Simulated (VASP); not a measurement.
# LiBr (Fm-3m) in VASP: notebook

The runs below take LiBr through single point, with r2SCAN.

Program: VASP 6.6.1. These are calculated values, not measurements. Logs are shortened: lines on timing, memory, paths and dates and some standing lists are left out, and cuts for length are marked.

## Step 1: The cell of the first run

The structure is cubic, space group Fm-3m (No. 225). Conventional cell: a = 5.501 Å, b = 5.501 Å, c = 5.501 Å, α = 90.00°, β = 90.00°, γ = 90.00°. Br (site symmetry m-3m) has 6 Li at 2.75 Å within 3.6 Å. Within 3.6 Å of Li (site symmetry m-3m) lie 6 Br at 2.75 Å.

## Step 2: Single point, r2SCAN

Input file POSCAR:

```
LiBr
1.0
    0.0000000000      2.7506500000      2.7506500000
    2.7506500000      0.0000000000      2.7506500000
    2.7506500000      2.7506500000      0.0000000000
Br Li
1 1
Direct
    0.5000000000      0.5000000000      0.5000000000
    0.0000000000      0.0000000000      0.0000000000
```

Input file INCAR.step1:

```
SYSTEM = LiBr
  PREC = Accurate
  ENCUT = 830
  ISMEAR = -1
  SIGMA = 0.05
  LREAL = .FALSE.
  LASPH = .TRUE.
  NELM = 120
  NBANDS = 12
  GGA = PE
  ALGO = Normal
  EDIFF = 1E-5
  LWAVE = .TRUE.
  LCHARG = .FALSE.
  GGA_COMPAT = .FALSE.
```

Input file INCAR.step2:

```
SYSTEM = LiBr
  PREC = Accurate
  ENCUT = 830
  EDIFF = 1E-6
  ISMEAR = -1
  SIGMA = 0.05
  LREAL = .FALSE.
  LASPH = .TRUE.
  NELM = 120
  ALGO = Normal
  ISIF = 2
  LWAVE = .FALSE.
  LCHARG = .TRUE.
  METAGGA = R2SCAN
  LMIXTAU = .TRUE.
  LELF = .TRUE.
  LVHAR = .TRUE.
  NBANDS = 12
  ISTART = 1
  GGA_COMPAT = .FALSE.
```

Input file KPOINTS:

```
Automatic mesh
0
G
  8 8 8
  0 0 0
```

Potentials or basis: VASP PAW PBE potentials, release 64 (Br, Li_sv).

Command:

```bash
$ cat potpaw_PBE.64/Br/POTCAR potpaw_PBE.64/Li_sv/POTCAR > POTCAR
$ cp INCAR.step1 INCAR
$ mpirun -np 1 vasp_std > vasp.out
$ cp INCAR.step2 INCAR
$ mpirun -np 1 vasp_std > vasp.out
```

OUTCAR:

```text
SYSTEM = LiBr
   PREC = Accurate
   ENCUT = 830
   EDIFF = 1E-6
   ISMEAR = -1
   LREAL = .FALSE.
   LASPH = .TRUE.
   NELM = 120
   ISIF = 2
   METAGGA = R2SCAN
   ISTART = 1

 ion  position               nearest neighbor table
   1  0.500  0.500  0.500-
   2  0.000  0.000  0.000-

  LATTYP: Found a face centered cubic cell.
 ALAT       =     5.5013000000

  Lattice vectors:

 A1 = (   0.0000000000,   2.7506500000,   2.7506500000)
 A2 = (   2.7506500000,   0.0000000000,   2.7506500000)
 A3 = (   2.7506500000,   2.7506500000,   0.0000000000)

Analysis of symmetry for initial positions (statically):
=====================================================================
 Subroutine PRICEL returns:
 Original cell was already a primitive cell.

 Routine SETGRP: Setting up the symmetry group for a
 face centered cubic supercell.

 Subroutine GETGRP returns: Found 48 space group operations
 (whereof 48 operations were pure point group operations)
 out of a pool of 48 trial point group operations.

The static configuration has the point symmetry O_h .

Analysis of symmetry for dynamics (positions and initial velocities):
=====================================================================
 Subroutine PRICEL returns:
 Original cell was already a primitive cell.

 Routine SETGRP: Setting up the symmetry group for a
 face centered cubic supercell.

 Subroutine GETGRP returns: Found 48 space group operations
 (whereof 48 operations were pure point group operations)
 out of a pool of 48 trial point group operations.

The dynamic configuration has the point symmetry O_h .

 Subroutine INISYM returns: Found 48 space group operations
 (whereof 48 operations are pure point group operations),
 and found     1 'primitive' translations

----------------------------------------------------------------------------------------

                                     Primitive cell

  volume of cell :      41.6233

  direct lattice vectors                    reciprocal lattice vectors
     0.000000000  2.750650000  2.750650000    -0.181775217  0.181775217  0.181775217
     2.750650000  0.000000000  2.750650000     0.181775217 -0.181775217  0.181775217
     2.750650000  2.750650000  0.000000000     0.181775217  0.181775217 -0.181775217

  length of vectors
     3.890006535  3.890006535  3.890006535     0.314843911  0.314843911  0.314843911

  position of ions in fractional coordinates (direct lattice)
     0.500000000  0.500000000  0.500000000
     0.000000000  0.000000000  0.000000000

  ion indices of the primitive-cell ions
   primitive index   ion index
                 1           1
                 2           2

----------------------------------------------------------------------------------------

 KPOINTS: Automatic mesh

Automatic generation of k-mesh.
 Grid dimensions read from file:
 generate k-points for:    8    8    8

 Generating k-lattice:

  Cartesian coordinates                     Fractional coordinates (reciprocal lattice)
    -0.022721902  0.022721902  0.022721902     0.125000000  0.000000000  0.000000000
     0.022721902 -0.022721902  0.022721902     0.000000000  0.125000000  0.000000000
     0.022721902  0.022721902 -0.022721902     0.000000000  0.000000000  0.125000000

  Length of vectors
     0.039355489  0.039355489  0.039355489

  Shift w.r.t. Gamma in fractional coordinates (k-lattice)
     0.000000000  0.000000000  0.000000000

 Subroutine IBZKPT returns following result:
 ===========================================

 Found     29 irreducible k-points:

 Following reciprocal coordinates:
            Coordinates               Weight
  0.000000  0.000000  0.000000      1.000000
  0.125000  0.000000  0.000000      8.000000
  0.250000  0.000000  0.000000      8.000000
  0.375000  0.000000  0.000000      8.000000
  0.500000  0.000000  0.000000      4.000000
  0.125000  0.125000  0.000000      6.000000
[... 16 lines left out ...]
  0.500000  0.250000  0.125000     48.000000
 -0.375000  0.250000  0.125000     24.000000
 [... further k-points ...]
   k-points           NKPTS =     29   k-points in BZ     NKDIM =     29   number of bands    NBANDS=     12
   number of dos      NEDOS =    301   number of ions     NIONS =      2
   total plane-waves  NPLWV =  64000
   dimension x,y,z NGX =    40 NGY =   40 NGZ =   40
   dimension x,y,z NGXF=    80 NGYF=   80 NGZF=   80
   ions per type =               1   1
   NGX,Y,Z   is equivalent  to a cutoff of  17.09, 17.09, 17.09 a.u.
   NGXF,Y,Z  is equivalent  to a cutoff of  34.19, 34.19, 34.19 a.u.
 SYSTEM =  LiBr
   PREC   = accura    normal or accurate (medium, high low for compatibility)
   ISTART =      1    job   : 0-new  1-cont  2-samecut
   ICHARG =      0    charge: 1-file 2-atom 10-const
   ISPIN  =      1    spin polarized calculation?
   LNONCOLLINEAR =      F non collinear calculations
   LSORBIT =      F    spin-orbit coupling
   LASPH  =      T    aspherical Exc in radial PAW
   ENCUT  =  830.0 eV  61.00 Ry    7.81 a.u.   9.14  9.14  9.14*2*pi/ulx,y,z
   NELM   =    120;   NELMIN=  2; NELMDL=  0     # of ELM steps
   EDIFF  = 0.1E-05   stopping-criterion for ELM
   LREAL  =      F    real-space projection
   EDIFFG = 0.1E-04   stopping-criterion for IOM
   NSW    =      0    number of steps for IOM
   IBRION =     -1    ionic relax: 0-MD 1-quasi-New 2-CG
   NFREE  =      0    steps in history (QN), initial steepest desc. (CG)
   ISIF   =      2    stress and relaxation
   ISYM   =      2    0-nonsym 1-usesym 2-fastsym
   POTIM  = 0.5000    time-step for ionic-motion
   TEBEG  =    0.0;   TEEND  =   0.0 temperature during run
   PSTRESS=    0.0 pullay stress
   NELECT =      10.0000    total number of electrons
   NUPDOWN=      -1.0000    fix difference up-down
   EMIN   =  10.00;   EMAX   =-10.00  energy-range for DOS
   EFERMI =   0.00;   METHOD = LEGACY
   ISMEAR =    -1;   SIGMA  =   0.05  broadening in eV -4-tet -1-fermi 0-gaus
   EFERMI_NEDOS =   21; number of points for ismear=-14 and -15
   IALGO  =     38    algorithm
   IMIX   =      4    mixing-type and parameters
     AMIX     =   0.40;   BMIX     =  1.00
     AMIX_MAG =   1.60;   BMIX_MAG =  1.00
  volume/ion in A,a.u.               =      20.81       140.44
  Fermi-wavevector in a.u.,A,eV,Ry     =   1.017723  1.923217 14.092366  1.035760
  Thomas-Fermi vector in A             =   2.151140
   LORBIT       =      0    0 simple, 1 ext, 2 COOP (PROOUT), +10 PAW based schemes
   METAGGA = R2SCAN    functional components
   LHFCALC =     F    Hartree Fock is set to
   AEXX    =    0.0000 exact exchange contribution
   IVDW    =     0    specifies the selected vdW correction
   LEPSILON=     F    determine dielectric tensor
   LRPA    =     F    only Hartree local field effects (RPA)
 non-spin polarized calculation
  energy-cutoff  :      830.00
  volume of cell :       41.62
 maximum number of plane-waves:      2276
 NGX is ok and might be reduce to    40
   NGX = 19   NGY = 19   NGZ = 19

 number of electron       9.9999999 magnetization

 Free energy of the ion-electron system (eV)
  ---------------------------------------------------
  ext. energy  EPLUGINS =         0.00000000
  ---------------------------------------------------
  free energy    TOTEN  =       -19.14937327 eV

  energy without entropy =      -19.14937327  energy(sigma->0) =      -19.14937327

 E-fermi :   1.1658     XC(G=0):  -8.7979

 val. band max:       -0.0701950454   @ k =   0.0000   0.0000   0.0000
 cond. band min:       5.7996550905   @ k =   0.0000   0.0000   0.0000
 fundamental gap:      5.8698501359
 Fermi energy:         1.1658338879

 k-point     1 :       0.0000    0.0000    0.0000
  band No.  band energies     occupation
      1     -45.8037      2.00000
      2     -13.9698      2.00000
      3      -0.0702      2.00000
      4      -0.0702      2.00000
      5      -0.0702      2.00000
      6       5.7997      0.00000
      7      11.1462      0.00000
      8      11.1462      0.00000
      9      11.1462      0.00000
     10      13.3718      0.00000
     11      13.3718      0.00000
     12      13.3718      0.00000

 k-point     2 :       0.1250    0.0000    0.0000
  band No.  band energies     occupation
      1     -45.8036      2.00000
      2     -13.9038      2.00000
      3      -0.6359      2.00000
      4      -0.1147      2.00000
      5      -0.1147      2.00000
      6       6.3050      0.00000
      7      10.4501      0.00000
      8      11.0533      0.00000
      9      11.0533      0.00000
     10      12.1918      0.00000
     11      12.1919      0.00000
     12      13.7077      0.00000

 k-point     3 :       0.2500    0.0000    0.0000
  band No.  band energies     occupation
      1     -45.8032      2.00000
      2     -13.7367      2.00000
      3      -1.7277      2.00000
      4      -0.2163      2.00000
      5      -0.2163      2.00000
      6       6.7445      0.00000
      7       9.9423      0.00000
      8       9.9423      0.00000
      9      10.5309      0.00000
     10      13.0828      0.00000
     11      13.0828      0.00000
     12      14.0788      0.00000

 k-point     4 :       0.3750    0.0000    0.0000
  band No.  band energies     occupation
      1     -45.8029      2.00000
      2     -13.5571      2.00000
      3      -2.6226      2.00000
      4      -0.3106      2.00000
      5      -0.3106      2.00000
      6       6.4859      0.00000
      7       9.1026      0.00000
      8       9.1026      0.00000
      9      11.9765      0.00000
     10      14.5303      0.00000
     11      14.8905      0.00000
     12      14.8905      0.00000

 k-point     5 :       0.5000    0.0000    0.0000
  band No.  band energies     occupation
      1     -45.8027      2.00000
      2     -13.4785      2.00000
      3      -2.9602      2.00000
      4      -0.3477      2.00000
      5      -0.3477      2.00000
      6       6.3168      0.00000
      7       8.8137      0.00000
      8       8.8137      0.00000
      9      12.9047      0.00000
     10      15.0434      0.00000
     11      16.5375      0.00000
     12      16.5375      0.00000
[... 228 lines left out ...]
      1     -45.8024      2.00000
      2     -13.2788      2.00000
      3      -2.9733      2.00000
      4      -1.2210      2.00000
      5      -1.2210      2.00000
      6       7.0188      0.00000
      7       7.6745      0.00000
      8      12.6422      0.00000
      9      13.5756      0.00000
     10      13.5756      0.00000
     11      16.4113      0.00000
     12      18.2557      0.00000

 k-point    22 :       0.3750    0.2500    0.1250
  band No.  band energies     occupation
      1     -45.8030      2.00000
      2     -13.6022      2.00000
      3      -1.9321      2.00000
      4      -0.9702      2.00000
      5      -0.4273      2.00000
      6       8.0154      0.00000
      7       8.9069      0.00000
      8       9.2401      0.00000
      9      11.0599      0.00000
     10      12.3691      0.00000
     11      15.7710      0.00000
     12      15.7832      0.00000

 k-point    23 :       0.5000    0.2500    0.1250
  band No.  band energies     occupation
      1     -45.8027      2.00000
      2     -13.4496      2.00000
      3      -2.4522      2.00000
      4      -1.3196      2.00000
      5      -0.5934      2.00000
      6       7.9370      0.00000
      7       8.6651      0.00000
      8       9.8611      0.00000
      9      10.9016      0.00000
     10      13.6281      0.00000
     11      16.4017      0.00000
     12      16.7764      0.00000

 k-point    24 :      -0.3750    0.2500    0.1250
  band No.  band energies     occupation
      1     -45.8026      2.00000
      2     -13.3835      2.00000
      3      -2.6779      2.00000
      4      -1.4143      2.00000
      5      -0.6880      2.00000
      6       7.7686      0.00000
      7       8.6204      0.00000
      8       9.9817      0.00000
      9      11.5446      0.00000
     10      14.4358      0.00000
     11      15.0499      0.00000
     12      17.4406      0.00000

 [... further k-points ...]

------------------------ aborting loop because EDIFF is reached ----------------------------------------

  FORCE on cell =-STRESS in cart. coord.  units (eV):
  Direction    XX          YY          ZZ          XY          YZ          ZX
  --------------------------------------------------------------------------------------
  -------------------------------------------------------------------------------------
  Total       -0.1803708     -0.1803708     -0.1803708     -0.0000000     -0.0000000      0.0000000
  in kB       -6.9428990     -6.9428990     -6.9428990     -0.0000000     -0.0000000      0.0000000
  external PRESSURE =      -6.9428990 kB  Pullay stress =       0.0000000 kB

 VOLUME and BASIS-vectors are now :
 -----------------------------------------------------------------------------
  energy-cutoff  :      830.00
  volume of cell :       41.62
      direct lattice vectors                 reciprocal lattice vectors
     0.000000000  2.750650000  2.750650000    -0.181775217  0.181775217  0.181775217
     2.750650000  0.000000000  2.750650000     0.181775217 -0.181775217  0.181775217
     2.750650000  2.750650000  0.000000000     0.181775217  0.181775217 -0.181775217

 POSITION                                       TOTAL-FORCE (eV/Angst)
 -----------------------------------------------------------------------------------
      2.75065      2.75065      2.75065        -0.000000     -0.000000     -0.000000
      0.00000      0.00000      0.00000         0.000000      0.000000      0.000000
 -----------------------------------------------------------------------------------
    total drift:                                0.000000     -0.000000      0.000000

  FREE ENERGIE OF THE ION-ELECTRON SYSTEM (eV)
  ---------------------------------------------------
  free  energy   TOTEN  =       -19.1493732744 eV

  energy  without entropy=      -19.1493732744  energy(sigma->0) =      -19.14937327
```

Wall time 4 min (1 thread of Intel Xeon 8259CL, shared host); peak memory 0.27 GiB.

What came out:

```
Free energy            : -19.1494 eV
Pressure               : -0.7 GPa
Band gap on the k mesh : 5.87 eV
```

Levels at points of the mesh, in eV from the valence-band top:
```csv
k point,band 1,band 2,band 3,band 4,band 5,band 6,band 7,band 8,band 9,band 10
"(0.00, 0.00, 0.00)",-45.73,-13.90,0.00,0.00,0.00,5.87,11.22,11.22,11.22,13.44
"(0.50, 0.00, 0.00)",-45.73,-13.41,-2.89,-0.28,-0.28,6.39,8.88,8.88,12.97,15.11
"(0.50, 0.50, 0.00)",-45.73,-13.21,-2.90,-1.15,-1.15,7.09,7.74,12.71,13.65,13.65
```

Caveat: the PAW data sets were made with another functional, which shifts forces and pressure a little.

## Step 3: Single point, r2SCAN

This run uses another cell than the first one, of 21.64 Å³/atom.

Input file POSCAR:

```
LiBr
1.0
    0.0000000000      2.7868469141      2.7868469141
    2.7868469141      0.0000000000      2.7868469141
    2.7868469141      2.7868469141      0.0000000000
Br Li
1 1
Direct
    0.5000000000      0.5000000000      0.5000000000
    0.0000000000      0.0000000000      0.0000000000
```

Input file INCAR.step1:

```
ALGO = Normal ; EDIFF = 1E-5
ENCUT = 830 ; GGA = PE
GGA_COMPAT = False ; ISMEAR = -1
LASPH = True ; LCHARG = False
LREAL = False ; LWAVE = True
NBANDS = 12 ; NELM = 120
PREC = Accurate ; SIGMA = 0.05
```

Input file INCAR.step2:

```
ALGO = Normal ; EDIFF = 1E-6
ENCUT = 830 ; GGA_COMPAT = False
ISIF = 2 ; ISMEAR = -1
ISTART = 1 ; LASPH = True
LCHARG = True ; LELF = True
LMIXTAU = True ; LREAL = False
LVHAR = True ; LWAVE = False
METAGGA = R2SCAN ; NBANDS = 12
NELM = 120 ; PREC = Accurate
SIGMA = 0.05
```

Input file KPOINTS:

```
k-points
0
Gamma
  8 8 8
```

Potentials or basis: VASP PAW PBE potentials, release 64 (Br, Li_sv).

Command:

```bash
$ cat potpaw_PBE.64/Br/POTCAR potpaw_PBE.64/Li_sv/POTCAR > POTCAR
$ cp INCAR.step1 INCAR
$ mpirun -np 1 vasp_std > vasp.out
$ cp INCAR.step2 INCAR
$ mpirun -np 1 vasp_std > vasp.out
```

Run time: 4.1 min. Hardware: 1 thread of Intel Xeon 8259CL, shared host; peak memory 0.27 GiB.

The run converged. Its results:

```yaml
Free_energy: -19.1368 eV
Pressure: -1.5 GPa
Band_gap_on_the_k_mesh: 5.70 eV
```

Levels at points of the mesh, in eV from the valence-band top:
```csv
k point,band 3,band 4,band 5,band 6,band 7,band 8
"(0.00, 0.00, 0.00)",0.00,0.00,0.00,5.70,11.18,11.18
"(0.50, 0.00, 0.00)",-2.72,-0.26,-0.26,6.36,8.87,8.87
"(0.50, 0.50, 0.00)",-2.73,-1.07,-1.07,7.05,7.80,12.37
```

Caveat: the PAW data sets were made with another functional, which shifts forces and pressure a little.
